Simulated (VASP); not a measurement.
# TaN (P-6m2) in VASP: single point with r2SCAN

Aim: the single point of TaN with r2SCAN.

Everything below comes from runs of VASP 6.6.1. Logs are shortened: lines on timing, memory, paths and dates and some standing lists are left out, and cuts for length are marked.

**1. The cell of the first run**

The structure is hexagonal, space group P-6m2 (No. 187). The conventional cell has a = 2.938 Å, b = 2.938 Å, c = 2.883 Å, α = 90.00°, β = 90.00°, γ = 120.00°. Within 3.0 Å of Ta (site symmetry -6m2) lie 6 N at 2.23 Å and 8 Ta at 2.88 to 2.94 Å. N (site symmetry -6m2) has 6 Ta at 2.23 Å and 8 N at 2.88 to 2.94 Å within 3.0 Å.

**2. Single point, r2SCAN**

Input file POSCAR:

```
TaN
1.0
    2.9379988584      0.0000000000      0.0000000000
   -1.4689994292      2.5443816477      0.0000000000
    0.0000000000      0.0000000000      2.8830000000
Ta N
1 1
Direct
    0.3333333333      0.6666666667      0.5000000000
    0.0000000000      0.0000000000      0.0000000000
```

Input file INCAR.step1:

```
SYSTEM = TaN
PREC = Accurate ; ENCUT = 520
ISMEAR = 0 ; SIGMA = 0.15
LREAL = .FALSE. ; LASPH = .TRUE.
NELM = 80 ; NBANDS = 15
GGA = PE ; ALGO = Normal
EDIFF = 1E-4 ; LWAVE = .TRUE.
LCHARG = .FALSE.
```

Input file INCAR.step2:

```
SYSTEM = TaN
PREC = Accurate ; ENCUT = 520
EDIFF = 1E-7 ; ISMEAR = 0
SIGMA = 0.15 ; LREAL = .FALSE.
LASPH = .TRUE. ; NELM = 80
ALGO = Normal ; ISIF = 2
LWAVE = .FALSE. ; LCHARG = .TRUE.
METAGGA = R2SCAN ; LMIXTAU = .TRUE.
LELF = .TRUE. ; LVHAR = .TRUE.
NBANDS = 15 ; ISTART = 1
```

Input file KPOINTS:

```
regular mesh
0
G
  24 24 18
  0 0 0
```

Potentials or basis: VASP PAW PBE potentials, release 64 (Ta_pv, N).

The run is started by

```bash
cat potpaw_PBE.64/Ta_pv/POTCAR potpaw_PBE.64/N/POTCAR > POTCAR
cp INCAR.step1 INCAR
mpirun -np 1 vasp_std > vasp.out
cp INCAR.step2 INCAR
mpirun -np 1 vasp_std > vasp.out
```

OUTCAR:

```text
SYSTEM = TaN
   PREC = Accurate
   ENCUT = 520
   EDIFF = 1E-7
   ISMEAR = 0
   LREAL = .FALSE.
   LASPH = .TRUE.
   NELM = 80
   ISIF = 2
   METAGGA = R2SCAN
   ISTART = 1

 ion  position               nearest neighbor table
   1  0.333  0.667  0.500-   2 2.23   2 2.23   2 2.23   2 2.23   2 2.23   2 2.23
   2  0.000  0.000  0.000-   1 2.23   1 2.23   1 2.23   1 2.23   1 2.23   1 2.23

  LATTYP: Found a hexagonal cell.
 ALAT       =     2.9379988584
 C/A-ratio  =     0.9812801635

  Lattice vectors:

 A1 = (   2.9379988584,   0.0000000000,   0.0000000000)
 A2 = (  -1.4689994292,   2.5443816477,   0.0000000000)
 A3 = (   0.0000000000,   0.0000000000,   2.8830000000)

Analysis of symmetry for initial positions (statically):
=====================================================================
 Subroutine PRICEL returns:
 Original cell was already a primitive cell.

 Routine SETGRP: Setting up the symmetry group for a
 hexagonal supercell.

 Subroutine GETGRP returns: Found 12 space group operations
 (whereof 12 operations were pure point group operations)
 out of a pool of 24 trial point group operations.

The static configuration has the point symmetry D_3h.

Analysis of symmetry for dynamics (positions and initial velocities):
=====================================================================
 Subroutine PRICEL returns:
 Original cell was already a primitive cell.

 Routine SETGRP: Setting up the symmetry group for a
 hexagonal supercell.

 Subroutine GETGRP returns: Found 12 space group operations
 (whereof 12 operations were pure point group operations)
 out of a pool of 24 trial point group operations.

The dynamic configuration has the point symmetry D_3h.

 Subroutine INISYM returns: Found 12 space group operations
 (whereof 12 operations are pure point group operations),
 and found     1 'primitive' translations

----------------------------------------------------------------------------------------

                                     Primitive cell

  volume of cell :      21.5516

  direct lattice vectors                    reciprocal lattice vectors
     2.937998858  0.000000000  0.000000000     0.340367729  0.196511400  0.000000000
    -1.468999429  2.544381648  0.000000000     0.000000000  0.393022800  0.000000000
     0.000000000  0.000000000  2.883000000     0.000000000  0.000000000  0.346860909

  length of vectors
     2.937998858  2.937998858  2.883000000     0.393022800  0.393022800  0.346860909

  position of ions in fractional coordinates (direct lattice)
     0.333333333  0.666666667  0.500000000
     0.000000000  0.000000000  0.000000000

  ion indices of the primitive-cell ions
   primitive index   ion index
                 1           1
                 2           2

----------------------------------------------------------------------------------------

 KPOINTS: regular mesh

Automatic generation of k-mesh.
 Grid dimensions read from file:
 generate k-points for:   24   24   18

 Generating k-lattice:

  Cartesian coordinates                     Fractional coordinates (reciprocal lattice)
     0.014181989  0.008187975  0.000000000     0.041666667 -0.000000000  0.000000000
     0.000000000  0.016375950  0.000000000     0.000000000  0.041666667  0.000000000
     0.000000000  0.000000000  0.019270050     0.000000000  0.000000000  0.055555556

  Length of vectors
     0.016375950  0.016375950  0.019270050

  Shift w.r.t. Gamma in fractional coordinates (k-lattice)
     0.000000000  0.000000000  0.000000000

 Subroutine IBZKPT returns following result:
 ===========================================

 Found    610 irreducible k-points:

 Following reciprocal coordinates:
            Coordinates               Weight
  0.000000  0.000000  0.000000      1.000000
  0.041667  0.000000  0.000000      6.000000
  0.083333  0.000000  0.000000      6.000000
  0.125000  0.000000  0.000000      6.000000
  0.166667  0.000000  0.000000      6.000000
  0.208333  0.000000  0.000000      6.000000
[... 16 lines left out ...]
  0.416667  0.041667  0.000000     12.000000
  0.458333  0.041667  0.000000     12.000000
 [... further k-points ...]
   k-points           NKPTS =    610   k-points in BZ     NKDIM =    610   number of bands    NBANDS=     15
   number of dos      NEDOS =    301   number of ions     NIONS =      2
   total plane-waves  NPLWV =  13824
   dimension x,y,z NGX =    24 NGY =   24 NGZ =   24
   dimension x,y,z NGXF=    48 NGYF=   48 NGZF=   48
   ions per type =               1   1
   NGX,Y,Z   is equivalent  to a cutoff of  13.58, 13.58, 13.84 a.u.
   NGXF,Y,Z  is equivalent  to a cutoff of  27.16, 27.16, 27.68 a.u.
 SYSTEM =  TaN
   PREC   = accura    normal or accurate (medium, high low for compatibility)
   ISTART =      1    job   : 0-new  1-cont  2-samecut
   ICHARG =      0    charge: 1-file 2-atom 10-const
   ISPIN  =      1    spin polarized calculation?
   LNONCOLLINEAR =      F non collinear calculations
   LSORBIT =      F    spin-orbit coupling
   LASPH  =      T    aspherical Exc in radial PAW
   ENCUT  =  520.0 eV  38.22 Ry    6.18 a.u.   5.46  5.46  5.36*2*pi/ulx,y,z
   NELM   =     80;   NELMIN=  2; NELMDL=  0     # of ELM steps
   EDIFF  = 0.1E-06   stopping-criterion for ELM
   LREAL  =      F    real-space projection
   EDIFFG = 0.1E-05   stopping-criterion for IOM
   NSW    =      0    number of steps for IOM
   IBRION =     -1    ionic relax: 0-MD 1-quasi-New 2-CG
   NFREE  =      0    steps in history (QN), initial steepest desc. (CG)
   ISIF   =      2    stress and relaxation
   ISYM   =      2    0-nonsym 1-usesym 2-fastsym
   POTIM  = 0.5000    time-step for ionic-motion
   TEBEG  =    0.0;   TEEND  =   0.0 temperature during run
   PSTRESS=    0.0 pullay stress
   NELECT =      16.0000    total number of electrons
   NUPDOWN=      -1.0000    fix difference up-down
   EMIN   =  10.00;   EMAX   =-10.00  energy-range for DOS
   EFERMI =   0.00;   METHOD = LEGACY
   ISMEAR =     0;   SIGMA  =   0.15  broadening in eV -4-tet -1-fermi 0-gaus
   EFERMI_NEDOS =   21; number of points for ismear=-14 and -15
   IALGO  =     38    algorithm
   IMIX   =      4    mixing-type and parameters
     AMIX     =   0.40;   BMIX     =  1.00
     AMIX_MAG =   1.60;   BMIX_MAG =  1.00
  volume/ion in A,a.u.               =      10.78        72.72
  Fermi-wavevector in a.u.,A,eV,Ry     =   1.482366  2.801265 29.897546  2.197408
  Thomas-Fermi vector in A             =   2.596161
   LORBIT       =      0    0 simple, 1 ext, 2 COOP (PROOUT), +10 PAW based schemes
   METAGGA = R2SCAN    functional components
   LHFCALC =     F    Hartree Fock is set to
   AEXX    =    0.0000 exact exchange contribution
   IVDW    =     0    specifies the selected vdW correction
   LEPSILON=     F    determine dielectric tensor
   LRPA    =     F    only Hartree local field effects (RPA)
 non-spin polarized calculation
 Gauss-broadening in eV      SIGMA  =   0.15
  energy-cutoff  :      520.00
  volume of cell :       21.55
 maximum number of plane-waves:       605
 NGX is ok and might be reduce to    24

 number of electron      16.0000001 magnetization

 Free energy of the ion-electron system (eV)
  ---------------------------------------------------
  ext. energy  EPLUGINS =         0.00000000
  ---------------------------------------------------
  free energy    TOTEN  =       -60.39572390 eV

  energy without entropy =      -60.39508903  energy(sigma->0) =      -60.39540647

 E-fermi :   8.2085     XC(G=0): -14.3480

 val. band max:        8.2058136356   @ k =   0.0417   0.0000   0.3333
 cond. band min:       8.2242883857   @ k =   0.0417   0.0000   0.4444
 fundamental gap:      0.0184747501
 Fermi energy:         8.2085073090

 k-point     1 :       0.0000    0.0000    0.0000
  band No.  band energies     occupation
      1     -27.9222      2.00000
      2     -27.6626      2.00000
      3     -27.6626      2.00000
      4     -10.5904      2.00000
      5       3.3894      2.00000
      6       3.3894      2.00000
      7       3.8228      2.00000
      8       5.0727      2.00000
      9      10.7049      0.00000
     10      11.9729      0.00000
     11      11.9729      0.00000
     12      12.4475      0.00000
     13      12.4475      0.00000
     14      18.8242      0.00000
     15      22.2507      0.00000

 k-point     2 :       0.0417    0.0000    0.0000
  band No.  band energies     occupation
      1     -27.9197      2.00000
      2     -27.6824      2.00000
      3     -27.6668      2.00000
      4     -10.5537      2.00000
      5       3.2718      2.00000
      6       3.4178      2.00000
      7       3.8767      2.00000
      8       5.0185      2.00000
      9      10.8484      0.00000
     10      11.8926      0.00000
     11      11.9778      0.00000
     12      12.4282      0.00000
     13      12.4998      0.00000
     14      18.8242      0.00000
     15      22.2382      0.00000

 k-point     3 :       0.0833    0.0000    0.0000
  band No.  band energies     occupation
      1     -27.9124      2.00000
      2     -27.7403      2.00000
      3     -27.6790      2.00000
      4     -10.4460      2.00000
      5       2.9632      2.00000
      6       3.5004      2.00000
      7       4.0187      2.00000
      8       4.8649      2.00000
      9      11.2325      0.00000
     10      11.6832      0.00000
     11      11.9955      0.00000
     12      12.3721      0.00000
     13      12.6452      0.00000
     14      18.8242      0.00000
     15      22.2037      0.00000
[... 343 lines left out ...]
 k-point    23 :       0.4167    0.0417    0.0000
  band No.  band energies     occupation
      1     -28.6889      2.00000
      2     -27.9055      2.00000
      3     -27.7798      2.00000
      4      -8.3951      2.00000
      5      -0.2777      2.00000
      6       2.8323      2.00000
      7       4.3618      2.00000
      8       5.1029      2.00000
      9      11.3298      0.00000
     10      11.9367      0.00000
     11      13.4106      0.00000
     12      13.9234      0.00000
     13      16.0910      0.00000
     14      18.8171      0.00000
     15      20.9875      0.00000

 k-point    24 :       0.4583    0.0417    0.0000
  band No.  band energies     occupation
      1     -28.7216      2.00000
      2     -27.9137      2.00000
      3     -27.7748      2.00000
      4      -8.3112      2.00000
      5      -0.3643      2.00000
      6       2.7725      2.00000
      7       4.3245      2.00000
      8       5.1057      2.00000
      9      11.2944      0.00000
     10      12.2588      0.00000
     11      13.4286      0.00000
     12      13.9299      0.00000
     13      16.3879      0.00000
     14      18.8119      0.00000
     15      20.4038      0.00000

 [... further k-points ...]

------------------------ aborting loop because EDIFF is reached ----------------------------------------

  FORCE on cell =-STRESS in cart. coord.  units (eV):
  Direction    XX          YY          ZZ          XY          YZ          ZX
  --------------------------------------------------------------------------------------
  -------------------------------------------------------------------------------------
  Total        0.1413603      0.1413603      0.2755503      0.0000000     -0.0000000      0.0000000
  in kB       10.5089515     10.5089515     20.4848564      0.0000000     -0.0000000      0.0000000
  external PRESSURE =      13.8342532 kB  Pullay stress =       0.0000000 kB

 VOLUME and BASIS-vectors are now :
 -----------------------------------------------------------------------------
  energy-cutoff  :      520.00
  volume of cell :       21.55
      direct lattice vectors                 reciprocal lattice vectors
     2.937998858  0.000000000  0.000000000     0.340367729  0.196511400  0.000000000
    -1.468999429  2.544381648  0.000000000     0.000000000  0.393022800  0.000000000
     0.000000000  0.000000000  2.883000000     0.000000000  0.000000000  0.346860909

 POSITION                                       TOTAL-FORCE (eV/Angst)
 -----------------------------------------------------------------------------------
     -0.00000      1.69625      1.44150         0.000000     -0.000000      0.000000
      0.00000      0.00000      0.00000        -0.000000      0.000000      0.000000
 -----------------------------------------------------------------------------------
    total drift:                                0.000001     -0.000000     -0.000000

  FREE ENERGIE OF THE ION-ELECTRON SYSTEM (eV)
  ---------------------------------------------------
  free  energy   TOTEN  =       -60.3957239026 eV

  energy  without entropy=      -60.3950890303  energy(sigma->0) =      -60.39540647
```

Wall time 5.6 min (1 thread of Intel Xeon Platinum 8124M at 3.00GHz (Skylake/Cascade Lake), shared host); peak memory 0.31 GiB.

What came out:

```
Free energy            : -60.3957 eV
Pressure               : 1.4 GPa
Band gap on the k mesh : zero (bands 8 and 9 overlap by 0.36 eV)
```

Caveat: the PAW data sets were made with another functional, which shifts forces and pressure a little; spin-orbit coupling is left out, which moves the levels of the heavy elements.
